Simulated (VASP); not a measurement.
# Rb4O (I-43m) in VASP: further runs, part 2 of 3

VASP 6.6.1. The steps go on from the part before.

## 3. Single point, PBE (66.20 Å³/atom)

This run uses another cell than the first one, of 66.20 Å³/atom.

INCAR reads:

```
PREC     = Accurate       # precision mode
ENCUT    = 520            # plane-wave cutoff, eV
EDIFF    = 1E-7           # SCF threshold, eV
ISMEAR   = 0              # smearing method
SIGMA    = 0.1            # smearing width, eV
LREAL    = False          # projectors in reciprocal space
LASPH    = True           # aspherical terms in the spheres
NELM     = 100            # most SCF steps
ALGO     = Normal         # electronic algorithm
ISIF     = 2              # what is computed and relaxed
LWAVE    = False          # write WAVECAR
LCHARG   = True           # write CHGCAR
GGA      = PE             # functional
LELF     = True           # ELF
LVHAR    = True         
NBANDS   = 29             # bands
```

KPOINTS reads:

```
Automatic mesh
0
Gamma
  6 6 6
```

POSCAR reads:

```
Rb4O
1.0
   -4.3577181774      4.3577181774      4.3577181774
    4.3577181774     -4.3577181774      4.3577181774
    4.3577181774      4.3577181774     -4.3577181774
Rb O
4 1
Direct
    0.0000000000      0.6615200636      0.0000000000
    0.3384799364      0.3384799364      0.3384799364
    0.0000000000      0.0000000000      0.6615200636
    0.6615200636      0.0000000000      0.0000000000
    0.0000000000      0.0000000000      0.0000000000
```

Potentials or basis: VASP PAW PBE potentials, release 64 (Rb_sv, O).

Run with:

```bash
$ cat potpaw_PBE.64/Rb_sv/POTCAR potpaw_PBE.64/O/POTCAR > POTCAR
$ mpirun -np 1 vasp_std > vasp.out
```

OUTCAR:

```text
PREC = Accurate
   ENCUT = 520
   EDIFF = 1E-7
   ISMEAR = 0
   LREAL = False
   LASPH = True
   NELM = 100
   ISIF = 2
   GGA = PE

 ion  position               nearest neighbor table
   1  0.000  0.662  0.000-   5 2.55   3 4.17   4 4.17   2 4.17   2 4.79   3 4.79   3 4.79   2 4.79
                             4 4.79   4 4.79
   2  0.338  0.338  0.338-   5 2.55   3 4.17   1 4.17   4 4.17   1 4.79   4 4.79   1 4.79   4 4.79
                             3 4.79   3 4.79
   3  0.000  0.000  0.662-   5 2.55   1 4.17   4 4.17   2 4.17   4 4.79   1 4.79   1 4.79   4 4.79
                             2 4.79   2 4.79
   4  0.662  0.000  0.000-   5 2.55   1 4.17   3 4.17   2 4.17   3 4.79   2 4.79   2 4.79   3 4.79
                             1 4.79   1 4.79
   5  0.000  0.000  0.000-   1 2.55   2 2.55   3 2.55   4 2.55

  LATTYP: Found a body centered cubic cell.
 ALAT       =     8.7154363548

  Lattice vectors:

 A1 = (  -4.3577181774,   4.3577181774,   4.3577181774)
 A2 = (   4.3577181774,  -4.3577181774,   4.3577181774)
 A3 = (   4.3577181774,   4.3577181774,  -4.3577181774)

Analysis of symmetry for initial positions (statically):
=====================================================================
 Subroutine PRICEL returns:
 Original cell was already a primitive cell.

 Routine SETGRP: Setting up the symmetry group for a
 body centered cubic supercell.

 Subroutine GETGRP returns: Found 24 space group operations
 (whereof 24 operations were pure point group operations)
 out of a pool of 48 trial point group operations.

The static configuration has the point symmetry T_d .

Analysis of symmetry for dynamics (positions and initial velocities):
=====================================================================
 Subroutine PRICEL returns:
 Original cell was already a primitive cell.

 Routine SETGRP: Setting up the symmetry group for a
 body centered cubic supercell.

 Subroutine GETGRP returns: Found 24 space group operations
 (whereof 24 operations were pure point group operations)
 out of a pool of 48 trial point group operations.

The dynamic configuration has the point symmetry T_d .

 Subroutine INISYM returns: Found 24 space group operations
 (whereof 24 operations are pure point group operations),
 and found     1 'primitive' translations

----------------------------------------------------------------------------------------

                                     Primitive cell

  volume of cell :     331.0072

  direct lattice vectors                    reciprocal lattice vectors
    -4.357718177  4.357718177  4.357718177     0.000000000  0.114738948  0.114738948
     4.357718177 -4.357718177  4.357718177     0.114738948  0.000000000  0.114738948
     4.357718177  4.357718177 -4.357718177     0.114738948  0.114738948  0.000000000

  length of vectors
     7.547789288  7.547789288  7.547789288     0.162265377  0.162265377  0.162265377

  position of ions in fractional coordinates (direct lattice)
     0.000000000  0.661520064  0.000000000
     0.338479936  0.338479936  0.338479936
     0.000000000  0.000000000  0.661520064
     0.661520064  0.000000000  0.000000000
     0.000000000  0.000000000  0.000000000

  ion indices of the primitive-cell ions
   primitive index   ion index
                 1           1
                 2           2
                 3           3
                 4           4
                 5           5

[... 29 lines left out ...]
  0.166667  0.000000  0.000000     12.000000
  0.333333  0.000000  0.000000     12.000000
  0.500000  0.000000  0.000000      6.000000
  0.166667  0.166667  0.000000     24.000000
  0.333333  0.166667  0.000000     48.000000
[... 8 lines left out ...]
  0.500000  0.500000  0.333333     12.000000
  0.500000  0.500000  0.500000      1.000000
   k-points           NKPTS =     16   k-points in BZ     NKDIM =     16   number of bands    NBANDS=     29
   number of dos      NEDOS =    301   number of ions     NIONS =      5
   total plane-waves  NPLWV = 175616
   dimension x,y,z NGX =    56 NGY =   56 NGZ =   56
   dimension x,y,z NGXF=   112 NGYF=  112 NGZF=  112
   ions per type =               4   1
   NGX,Y,Z   is equivalent  to a cutoff of  12.33, 12.33, 12.33 a.u.
   NGXF,Y,Z  is equivalent  to a cutoff of  24.67, 24.67, 24.67 a.u.
 SYSTEM =  unknown system
   PREC   = accura    normal or accurate (medium, high low for compatibility)
   ISTART =      0    job   : 0-new  1-cont  2-samecut
   ICHARG =      2    charge: 1-file 2-atom 10-const
   ISPIN  =      1    spin polarized calculation?
   LNONCOLLINEAR =      F non collinear calculations
   LSORBIT =      F    spin-orbit coupling
   LASPH  =      T    aspherical Exc in radial PAW
   ENCUT  =  520.0 eV  38.22 Ry    6.18 a.u.  14.03 14.03 14.03*2*pi/ulx,y,z
   NELM   =    100;   NELMIN=  2; NELMDL= -5     # of ELM steps
   EDIFF  = 0.1E-06   stopping-criterion for ELM
   LREAL  =      F    real-space projection
   EDIFFG = 0.1E-05   stopping-criterion for IOM
   NSW    =      0    number of steps for IOM
   IBRION =     -1    ionic relax: 0-MD 1-quasi-New 2-CG
   NFREE  =      0    steps in history (QN), initial steepest desc. (CG)
   ISIF   =      2    stress and relaxation
   ISYM   =      2    0-nonsym 1-usesym 2-fastsym
   POTIM  = 0.5000    time-step for ionic-motion
   TEBEG  =    0.0;   TEEND  =   0.0 temperature during run
   PSTRESS=    0.0 pullay stress
   NELECT =      42.0000    total number of electrons
   NUPDOWN=      -1.0000    fix difference up-down
   EMIN   =  10.00;   EMAX   =-10.00  energy-range for DOS
   EFERMI =   0.00;   METHOD = LEGACY
   ISMEAR =     0;   SIGMA  =   0.10  broadening in eV -4-tet -1-fermi 0-gaus
   EFERMI_NEDOS =   21; number of points for ismear=-14 and -15
   IALGO  =     38    algorithm
   IMIX   =      4    mixing-type and parameters
     AMIX     =   0.40;   BMIX     =  1.00
     AMIX_MAG =   1.60;   BMIX_MAG =  1.00
  volume/ion in A,a.u.               =      66.20       446.75
  Fermi-wavevector in a.u.,A,eV,Ry     =   0.822644  1.554572  9.207658  0.676744
  Thomas-Fermi vector in A             =   1.934016
   LORBIT       =      0    0 simple, 1 ext, 2 COOP (PROOUT), +10 PAW based schemes
   GGA     = PE    functional components
   LHFCALC =     F    Hartree Fock is set to
   AEXX    =    0.0000 exact exchange contribution
   IVDW    =     0    specifies the selected vdW correction
   LEPSILON=     F    determine dielectric tensor
   LRPA    =     F    only Hartree local field effects (RPA)
 non-spin polarized calculation
 Gauss-broadening in eV      SIGMA  =   0.10
  energy-cutoff  :      520.00
  volume of cell :      331.01
 maximum number of plane-waves:      8992
   NGX = 29   NGY = 29   NGZ = 29

 number of electron      42.0000003 magnetization

 Free energy of the ion-electron system (eV)
  ---------------------------------------------------
  ext. energy  EPLUGINS =         0.00000000
  ---------------------------------------------------
  free energy    TOTEN  =       -11.45192625 eV

  energy without entropy =      -11.43964097  energy(sigma->0) =      -11.44578361

 E-fermi :   0.0816     XC(G=0):  -5.6055

 val. band max:        0.0297283859   @ k =   0.5000   0.5000   0.1667
 cond. band min:       0.1075906030   @ k =   0.3333   0.1667   0.1667
 fundamental gap:      0.0778622172
 Fermi energy:         0.0815808507

 k-point     1 :       0.0000    0.0000    0.0000
  band No.  band energies     occupation
      1     -28.0408      2.00000
      2     -28.0130      2.00000
      3     -28.0130      2.00000
      4     -28.0130      2.00000
      5     -15.9639      2.00000
      6     -12.2911      2.00000
[... 501 lines left out ...]
     28       3.1098      0.00000
     29       3.1098      0.00000

------------------------ aborting loop because EDIFF is reached ----------------------------------------

  FORCE on cell =-STRESS in cart. coord.  units (eV):
  Direction    XX          YY          ZZ          XY          YZ          ZX
  --------------------------------------------------------------------------------------
  -------------------------------------------------------------------------------------
  Total        0.2117054      0.2117054      0.2117054      0.0000000      0.0000000     -0.0000000
  in kB        1.0247195      1.0247195      1.0247195      0.0000000      0.0000000     -0.0000000
  external PRESSURE =       1.0247195 kB  Pullay stress =       0.0000000 kB

 VOLUME and BASIS-vectors are now :
 -----------------------------------------------------------------------------
  energy-cutoff  :      520.00
  volume of cell :      331.01
      direct lattice vectors                 reciprocal lattice vectors
    -4.357718177  4.357718177  4.357718177     0.000000000  0.114738948  0.114738948
     4.357718177 -4.357718177  4.357718177     0.114738948  0.000000000  0.114738948
     4.357718177  4.357718177 -4.357718177     0.114738948  0.114738948  0.000000000

 POSITION                                       TOTAL-FORCE (eV/Angst)
 -----------------------------------------------------------------------------------
      2.88272     -2.88272      2.88272        -0.013300      0.013300     -0.013300
      1.47500      1.47500      1.47500         0.013300      0.013300      0.013300
      2.88272      2.88272     -2.88272        -0.013300     -0.013300      0.013300
     -2.88272      2.88272      2.88272         0.013300     -0.013300     -0.013300
      0.00000      0.00000      0.00000        -0.000000      0.000000      0.000000
 -----------------------------------------------------------------------------------
    total drift:                               -0.000000     -0.000000     -0.000000

  FREE ENERGIE OF THE ION-ELECTRON SYSTEM (eV)
  ---------------------------------------------------
  free  energy   TOTEN  =       -11.4519262476 eV

  energy  without entropy=      -11.4396409658  energy(sigma->0) =      -11.44578361
```

Run time: 3.3 min. Hardware: 1 thread of Intel Xeon Platinum 8488C (Sapphire Rapids), shared host; peak memory 0.47 GiB.

Results:

* Free energy: -11.4519 eV
* Pressure: 0.1 GPa
* Largest force: 0.023 eV/Å
* Band gap on the k mesh: zero (bands 21 and 22 overlap by 0.74 eV)

Forces on the atoms (eV/Å):
```
Rb  -0.013  0.013 -0.013
Rb   0.013  0.013  0.013
Rb  -0.013 -0.013  0.013
Rb   0.013 -0.013 -0.013
O    0.000  0.000  0.000
```

Levels at points of the mesh, in eV from the Fermi level:
```tsv
k point	band 17	band 18	band 19	band 20	band 21	band 22	band 23	band 24	band 25	band 26
(0.00, 0.00, 0.00)	-11.59	-1.43	-1.38	-1.38	-1.38	1.54	1.54	2.16	2.16	2.16
(0.50, 0.00, 0.00)	-11.61	-1.60	-1.49	-1.40	-0.23	-0.20	1.08	1.61	1.93	2.19
(0.50, 0.50, 0.50)	-11.63	-1.59	-1.59	-1.59	0.54	0.54	0.86	0.86	0.86	1.49
```

## 4. Single point, PBE

This run uses another cell than the first one, of 68.25 Å³/atom.

INCAR reads:

```
ALGO = Normal
EDIFF = 1E-6
ENCUT = 520
GGA = PE
ISIF = 2
ISMEAR = 0
LASPH = True
LCHARG = False
LREAL = False
LWAVE = False
NBANDS = 29
NELM = 100
PREC = Accurate
SIGMA = 0.1
```

KPOINTS reads:

```
k-points
0
Gamma
  6 6 6
```

POSCAR reads:

```
Rb4O
1.0
   -4.4021877608      4.4021877608      4.4021877608
    4.4021877608     -4.4021877608      4.4021877608
    4.4021877608      4.4021877608     -4.4021877608
Rb O
4 1
Direct
    0.0000000000      0.6649189432      0.0000000000
    0.3350810568      0.3350810568      0.3350810568
    0.0000000000      0.0000000000      0.6649189432
    0.6649189432      0.0000000000      0.0000000000
    0.0000000000      0.0000000000      0.0000000000
```

Run with:

```bash
$ cat potpaw_PBE.64/Rb_sv/POTCAR potpaw_PBE.64/O/POTCAR > POTCAR
$ mpirun -np 1 vasp_std > vasp.out
```

Run time: 4.3 min. Hardware: 1 thread of Intel Xeon Platinum 8488C (Sapphire Rapids), shared host; peak memory 0.56 GiB.

It converged, with:

| Property | Result |
| --- | --- |
| Free energy | -11.4549 eV |
| Pressure | 0.1 GPa |
| Largest force | 0.027 eV/Å |
| Band gap on the k mesh | zero (bands 21 and 22 overlap by 0.73 eV) |

Forces on the atoms (eV/Å):
```
Rb  -0.015  0.015 -0.015
Rb   0.015  0.015  0.015
Rb  -0.015 -0.015  0.015
Rb   0.015 -0.015 -0.015
O    0.000  0.000  0.000
```

Levels at points of the mesh, in eV from the Fermi level:
```
           k point  band 19  band 20  band 21  band 22  band 23  band 24
(0.00, 0.00, 0.00)    -1.38    -1.38    -1.38     1.57     1.57     2.12
(0.50, 0.00, 0.00)    -1.48    -1.40    -0.22    -0.20     1.08     1.57
(0.50, 0.50, 0.50)    -1.58    -1.58     0.53     0.53     0.84     0.84
```

[end of part 2 of 3]

The gap in the log of VASP goes by the Fermi energy; the results here count the filled bands.